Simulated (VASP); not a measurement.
# Tl (P6_3/mmc) in VASP: further runs

Tl is run at these levels: LDA; tasks: relaxation of cell and atoms.

Program: VASP 6.6.1. These are calculated values, not measurements. Logs are shortened: lines on timing, memory, paths and dates and some standing lists are left out, and cuts for length are marked.

**1. The cell of the first run**

It takes space group P6_3/mmc (No. 194, hexagonal). The conventional cell has a = 3.387 Å, b = 3.387 Å, c = 5.485 Å, α = 90.00°, β = 90.00°, γ = 120.00°. Tl (site symmetry -6m2) has 12 Tl at 3.37 to 3.39 Å within 4.4 Å.

**2. Relaxation of cell and atoms, LDA**

The input, INCAR:

```
SYSTEM = Tl
PREC = Accurate
ENCUT = 600
EDIFF = 1E-6
ISMEAR = -1
SIGMA = 0.05
LREAL = .FALSE.
LASPH = .TRUE.
NELM = 100
ALGO = Normal
ISIF = 3
LWAVE = .FALSE.
LCHARG = .FALSE.
GGA = CA
IBRION = 2
NSW = 45
EDIFFG = -0.005
```

The input, KPOINTS:

```
Automatic mesh
0
G
  14 14 8
  0 0 0
```

The input, POSCAR:

```
Tl
1.0
    3.3869275407      0.0000000000      0.0000000000
   -1.6934637703      2.9331652910      0.0000000000
    0.0000000000      0.0000000000      5.4846573638
Tl
2
Direct
    0.3333333333      0.6666666667      0.2500000000
    0.6666666667      0.3333333333      0.7500000000
```

Potentials or basis: VASP PAW LDA potentials, release 64 (Tl_d).

The run is started by

```
cat potpaw_LDA.64/Tl_d/POTCAR > POTCAR
mpirun -np 1 vasp_std > vasp.out
```

OUTCAR:

```text
SYSTEM = Tl
   PREC = Accurate
   ENCUT = 600
   EDIFF = 1E-6
   ISMEAR = -1
   LREAL = .FALSE.
   LASPH = .TRUE.
   NELM = 100
   ISIF = 3
   GGA = CA
   IBRION = 2
   NSW = 45
   EDIFFG = -0.005

 ion  position               nearest neighbor table
   1  0.333  0.667  0.250-   2 3.37   2 3.37   2 3.37   2 3.37   2 3.37   2 3.37
   2  0.667  0.333  0.750-   1 3.37   1 3.37   1 3.37   1 3.37   1 3.37   1 3.37

  LATTYP: Found a hexagonal cell.
 ALAT       =     3.3869275407
 C/A-ratio  =     1.6193607031

  Lattice vectors:

 A1 = (   3.3869275407,   0.0000000000,   0.0000000000)
 A2 = (  -1.6934637703,   2.9331652910,   0.0000000000)
 A3 = (   0.0000000000,   0.0000000000,   5.4846573638)

Analysis of symmetry for initial positions (statically):
=====================================================================
 Subroutine PRICEL returns:
 Original cell was already a primitive cell.

 Routine SETGRP: Setting up the symmetry group for a
 hexagonal supercell.

 Subroutine GETGRP returns: Found 24 space group operations
 (whereof 12 operations were pure point group operations)
 out of a pool of 24 trial point group operations.

The static configuration has the point symmetry D_3d.
 The point group associated with its full space group is D_6h.

Analysis of symmetry for dynamics (positions and initial velocities):
=====================================================================
 Subroutine PRICEL returns:
 Original cell was already a primitive cell.

 Routine SETGRP: Setting up the symmetry group for a
 hexagonal supercell.

 Subroutine GETGRP returns: Found 24 space group operations
 (whereof 12 operations were pure point group operations)
 out of a pool of 24 trial point group operations.

The dynamic configuration has the point symmetry D_3d.
 The point group associated with its full space group is D_6h.

 Subroutine INISYM returns: Found 24 space group operations
 (whereof 12 operations are pure point group operations),
 and found     1 'primitive' translations

----------------------------------------------------------------------------------------

                                     Primitive cell

  volume of cell :      54.4869

  direct lattice vectors                    reciprocal lattice vectors
     3.386927541  0.000000000  0.000000000     0.295252847  0.170464311  0.000000000
    -1.693463770  2.933165291  0.000000000     0.000000000  0.340928622  0.000000000
[... 91 lines left out ...]
   ISIF   =      3    stress and relaxation
   ISYM   =      2    0-nonsym 1-usesym 2-fastsym
   POTIM  = 0.5000    time-step for ionic-motion
   TEBEG  =    0.0;   TEEND  =   0.0 temperature during run
   PSTRESS=    0.0 pullay stress
   NELECT =      26.0000    total number of electrons
   NUPDOWN=      -1.0000    fix difference up-down
   EMIN   =  10.00;   EMAX   =-10.00  energy-range for DOS
   EFERMI =   0.00;   METHOD = LEGACY
   ISMEAR =    -1;   SIGMA  =   0.05  broadening in eV -4-tet -1-fermi 0-gaus
   EFERMI_NEDOS =   21; number of points for ismear=-14 and -15
   IALGO  =     38    algorithm
   IMIX   =      4    mixing-type and parameters
     AMIX     =   0.40;   BMIX     =  1.00
     AMIX_MAG =   1.60;   BMIX_MAG =  1.00
  volume/ion in A,a.u.               =      27.24       183.85
  Fermi-wavevector in a.u.,A,eV,Ry     =   1.279289  2.417505 22.267024  1.636580
  Thomas-Fermi vector in A             =   2.411783
   LORBIT       =      0    0 simple, 1 ext, 2 COOP (PROOUT), +10 PAW based schemes
   GGA     = CA    functional components
   LHFCALC =     F    Hartree Fock is set to
   AEXX    =    0.0000 exact exchange contribution
   IVDW    =     0    specifies the selected vdW correction
   LEPSILON=     F    determine dielectric tensor
   LRPA    =     F    only Hartree local field effects (RPA)
 conjugate gradient relaxation of ions
 non-spin polarized calculation
  energy-cutoff  :      600.00
  volume of cell :       54.49
 maximum number of plane-waves:      1846
 NGX is ok and might be reduce to    28

--------------------------------------- Ionic step        1  -------------------------------------------

 number of electron      26.0000004 magnetization

 Free energy of the ion-electron system (eV)
  ---------------------------------------------------
  ext. energy  EPLUGINS =         0.00000000
  ---------------------------------------------------
  free energy    TOTEN  =        -5.86532153 eV

  energy without entropy =       -5.85733754  energy(sigma->0) =       -5.86132954

------------------------ aborting loop because EDIFF is reached ----------------------------------------

  FORCE on cell =-STRESS in cart. coord.  units (eV):
  Direction    XX          YY          ZZ          XY          YZ          ZX
  --------------------------------------------------------------------------------------
  -------------------------------------------------------------------------------------
  Total        0.0562601      0.0562601      0.0563365      0.0000000     -0.0000000      0.0000000
  in kB        1.6543176      1.6543176      1.6565643      0.0000000     -0.0000000      0.0000000
  external PRESSURE =       1.6550665 kB  Pullay stress =       0.0000000 kB
[... 59 lines left out ...]
--------------------------------------- Ionic step        3  -------------------------------------------

 number of electron      26.0000004 magnetization

 Free energy of the ion-electron system (eV)
  ---------------------------------------------------
  ext. energy  EPLUGINS =         0.00000000
  ---------------------------------------------------
  free energy    TOTEN  =        -5.86539282 eV

  energy without entropy =       -5.85735837  energy(sigma->0) =       -5.86137559

 E-fermi :   6.8259     XC(G=0): -10.7322

 val. band max:        6.8065607158   @ k =   0.1429   0.0714   0.2500
 cond. band min:       6.8426535788   @ k =   0.2143   0.2143   0.0000
 fundamental gap:      0.0360928631
 Fermi energy:         6.8258619594

 k-point     1 :       0.0000    0.0000    0.0000
  band No.  band energies     occupation
      1      -5.0933      2.00000
      2      -4.8268      2.00000
      3      -4.7898      2.00000
      4      -4.7898      2.00000
      5      -4.7309      2.00000
      6      -4.7309      2.00000
[... 457 lines left out ...]
      4      -4.7475      2.00000
      5      -4.6923      2.00000
      6      -4.6304      2.00000
[... 9 lines left out ...]
     16       9.5013      0.00000
     17      10.0312      0.00000

 [... further k-points ...]
[... 5 lines left out ...]
  --------------------------------------------------------------------------------------
  -------------------------------------------------------------------------------------
  Total        0.0077510      0.0077510      0.0048295      0.0000000      0.0000000     -0.0000000
  in kB        0.2272624      0.2272624      0.1416041      0.0000000      0.0000000     -0.0000000
  external PRESSURE =       0.1987097 kB  Pullay stress =       0.0000000 kB
[... 17 lines left out ...]
  FREE ENERGIE OF THE ION-ELECTRON SYSTEM (eV)
  ---------------------------------------------------
  free  energy   TOTEN  =        -5.8653928188 eV

  energy  without entropy=       -5.8573583684  energy(sigma->0) =       -5.86137559

 reached required accuracy - stopping structural energy minimisation
```

OSZICAR:

```text
N       E                     dE             d eps       ncg     rms          rms(c)
DAV:   1     0.137206613913E+03    0.13721E+03   -0.15849E+04  4088   0.163E+03
DAV:   2    -0.355822714418E+01   -0.14076E+03   -0.13918E+03  4292   0.319E+02
DAV:   3    -0.592300399533E+01   -0.23648E+01   -0.23445E+01  4862   0.361E+01
DAV:   4    -0.593879215890E+01   -0.15788E-01   -0.15770E-01  4600   0.273E+00
[... 16 lines left out ...]
DAV:   1    -0.586582925812E+01   -0.44253E-03   -0.80586E-03  4119   0.833E-01    0.118E-01
DAV:   2    -0.586544415525E+01    0.38510E-03   -0.84378E-04  4119   0.255E-01    0.385E-02
DAV:   3    -0.586539487709E+01    0.49278E-04   -0.17263E-04  4148   0.119E-01    0.295E-02
DAV:   4    -0.586539320393E+01    0.16732E-05   -0.84571E-06  3892   0.182E-02    0.411E-03
DAV:   5    -0.586539281884E+01    0.38509E-06   -0.25717E-06  2457   0.143E-02
   3 F= -.58653928E+01 E0= -.58613756E+01  d E =-.712842E-04
```

CONTCAR:

```text
Tl
   1.00000000000000
     3.3901693919896383    0.0000000000000554    0.0000000000000000
    -1.6950846959447234    2.9359728165720238    0.0000000000000000
    -0.0000000000000000   -0.0000000000000000    5.4899142199197151
  Tl
     2
Direct
     0.3333333332999970    0.6666666667000030    0.2500000000000000
     0.6666666667000030    0.3333333332999970    0.7500000000000000

  0.00000000E+00  0.00000000E+00  0.00000000E+00
  0.00000000E+00  0.00000000E+00  0.00000000E+00
```

Run time: 2.6 min. Hardware: 1 thread of Intel Xeon Platinum 8259CL at 2.50GHz (Skylake/Cascade Lake), shared host; peak memory 0.24 GiB.

What came out:

```yaml
Free_energy: -5.8654 eV
Relaxed_volume: 27.32 Å³/atom
Relaxed_cell: a = 3.390 Å, b = 3.390 Å, c = 5.490 Å, α = 90.00°, β = 90.00°, γ = 120.00°
Space_group_after_relaxing_to_0.1_Å: P6_3/mmc (No. 194)
Energy_gained_by_relaxing: 0.0 meV/atom
Ionic_steps: 3
Pressure_after_relaxing: 0.0 GPa
Band_gap_on_the_k_mesh: zero (bands 13 and 14 overlap by 5.94 eV)
```

Final structure:
```
Tl
1.0
     3.39017    0.00000    0.00000
    -1.69508    2.93597    0.00000
     0.00000    0.00000    5.48991
Tl
2
Direct
  0.33333 0.66667 0.25000
  0.66667 0.33333 0.75000
```

Caveat: spin-orbit coupling is left out, which moves the levels of the heavy elements.

**3. Relaxation of cell and atoms, LDA**

The input, INCAR:

```
SYSTEM = Tl
ALGO = Normal
EDIFF = 1E-6
EDIFFG = -0.005
ENCUT = 600
GGA = CA
IBRION = 2
ISIF = 3
ISMEAR = -1
LASPH = .True.
LCHARG = .False.
LREAL = .False.
LWAVE = .False.
NELM = 100
NSW = 60
PREC = Accurate
SIGMA = 0.05
```

The input, KPOINTS:

```
k-points
0
Gamma
  14 14 8
  0 0 0
```

The input, POSCAR:

```
Tl
1.0
    3.3874992801      0.0000000000      0.0000000000
   -1.6937496400      2.9336604318      0.0000000000
    0.0000000000      0.0000000000      5.4877488337
Tl
2
Direct
    0.3333333333      0.6666666667      0.2500000000
    0.6666666667      0.3333333333      0.7500000000
```

Potentials or basis: VASP PAW LDA potentials, release 64 (Tl_d).

The run is started by

```
cat potpaw_LDA.64/Tl_d/POTCAR > POTCAR
mpirun -np 1 vasp_std > vasp.out
```

OUTCAR:

```text
SYSTEM = Tl
   EDIFF = 1E-6
   EDIFFG = -0.005
   ENCUT = 600
   GGA = CA
   IBRION = 2
   ISIF = 3
   ISMEAR = -1
   LASPH = .True.
   LREAL = .False.
   NELM = 100
   NSW = 60
   PREC = Accurate

 ion  position               nearest neighbor table
   1  0.333  0.667  0.250-   2 3.37   2 3.37   2 3.37   2 3.37   2 3.37   2 3.37
   2  0.667  0.333  0.750-   1 3.37   1 3.37   1 3.37   1 3.37   1 3.37   1 3.37

  LATTYP: Found a hexagonal cell.
 ALAT       =     3.3874992801
 C/A-ratio  =     1.6200000000

  Lattice vectors:

 A1 = (   3.3874992801,   0.0000000000,   0.0000000000)
 A2 = (  -1.6937496400,   2.9336604318,   0.0000000000)
 A3 = (   0.0000000000,   0.0000000000,   5.4877488337)

Analysis of symmetry for initial positions (statically):
=====================================================================
 Subroutine PRICEL returns:
 Original cell was already a primitive cell.

 Routine SETGRP: Setting up the symmetry group for a
 hexagonal supercell.

 Subroutine GETGRP returns: Found 24 space group operations
 (whereof 12 operations were pure point group operations)
 out of a pool of 24 trial point group operations.
[... 169 lines left out ...]

  FORCE on cell =-STRESS in cart. coord.  units (eV):
  Direction    XX          YY          ZZ          XY          YZ          ZX
  --------------------------------------------------------------------------------------
  -------------------------------------------------------------------------------------
  Total        0.0434418      0.0434418      0.0409282      0.0000000      0.0000000      0.0000000
  in kB        1.2762475      1.2762475      1.2024041      0.0000000      0.0000000      0.0000000
  external PRESSURE =       1.2516330 kB  Pullay stress =       0.0000000 kB
[... 59 lines left out ...]
--------------------------------------- Ionic step        3  -------------------------------------------

 number of electron      26.0000004 magnetization

 Free energy of the ion-electron system (eV)
  ---------------------------------------------------
  ext. energy  EPLUGINS =         0.00000000
  ---------------------------------------------------
  free energy    TOTEN  =        -5.86540113 eV

  energy without entropy =       -5.85738298  energy(sigma->0) =       -5.86139205

 E-fermi :   6.8255     XC(G=0): -10.7322

 val. band max:        6.8037044303   @ k =   0.1429   0.0714   0.2500
 cond. band min:       6.8419141791   @ k =   0.2143   0.2143   0.0000
 fundamental gap:      0.0382097488
 Fermi energy:         6.8255113959

 k-point     1 :       0.0000    0.0000    0.0000
  band No.  band energies     occupation
      1      -5.0935      2.00000
      2      -4.8274      2.00000
      3      -4.7900      2.00000
      4      -4.7900      2.00000
      5      -4.7312      2.00000
      6      -4.7312      2.00000
[... 457 lines left out ...]
      4      -4.7476      2.00000
      5      -4.6925      2.00000
      6      -4.6304      2.00000
[... 9 lines left out ...]
     16       9.5011      0.00000
     17      10.0295      0.00000

 [... further k-points ...]
[... 5 lines left out ...]
  --------------------------------------------------------------------------------------
  -------------------------------------------------------------------------------------
  Total        0.0073360      0.0073360      0.0028198      0.0000000     -0.0000000      0.0000000
  in kB        0.2150935      0.2150935      0.0826771      0.0000000     -0.0000000      0.0000000
  external PRESSURE =       0.1709547 kB  Pullay stress =       0.0000000 kB
[... 17 lines left out ...]
  FREE ENERGIE OF THE ION-ELECTRON SYSTEM (eV)
  ---------------------------------------------------
  free  energy   TOTEN  =        -5.8654011291 eV

  energy  without entropy=       -5.8573829770  energy(sigma->0) =       -5.86139205

 reached required accuracy - stopping structural energy minimisation
```

Run time: 2.6 min. Hardware: 1 thread of Intel Xeon Platinum 8259CL at 2.50GHz (Skylake/Cascade Lake), shared host; peak memory 0.24 GiB.

Results:

* Free energy: -5.8654 eV
* Relaxed volume: 27.32 Å³/atom
* Relaxed cell: a = 3.390 Å, b = 3.390 Å, c = 5.491 Å, α = 90.00°, β = 90.00°, γ = 120.00°
* Space group after relaxing (to 0.1 Å): P6_3/mmc (No. 194)
* Energy gained by relaxing: 0.0 meV/atom
* Ionic steps: 3
* Pressure after relaxing: 0.0 GPa
* Band gap on the k mesh: zero (bands 13 and 14 overlap by 5.94 eV)

Final structure:
```
Tl
1.0
     3.38978    0.00000    0.00000
    -1.69489    2.93564    0.00000
     0.00000    0.00000    5.49123
Tl
2
Direct
  0.33333 0.66667 0.25000
  0.66667 0.33333 0.75000
```

Levels at points of the mesh, in eV from the Fermi level:
```csv
k point,band 9,band 10,band 11,band 12,band 13,band 14,band 15,band 16,band 17
"(0.00, 0.00, 0.00)",-11.10,-11.10,-10.43,-5.28,-3.13,8.35,8.35,10.47,10.50
"(0.50, 0.00, 0.00)",-11.05,-11.03,-5.82,-4.79,-0.77,0.33,1.27,3.85,3.98
"(0.00, 0.00, 0.50)",-11.22,-11.22,-8.94,-8.94,3.25,3.25,9.34,9.34,9.34
"(0.50, 0.00, 0.50)",-11.05,-11.05,-4.72,-4.72,-2.49,-2.49,5.71,5.71,6.19
```

Caveat: spin-orbit coupling is left out, which moves the levels of the heavy elements.

The gap in the log of VASP goes by the Fermi energy; the results here count the filled bands.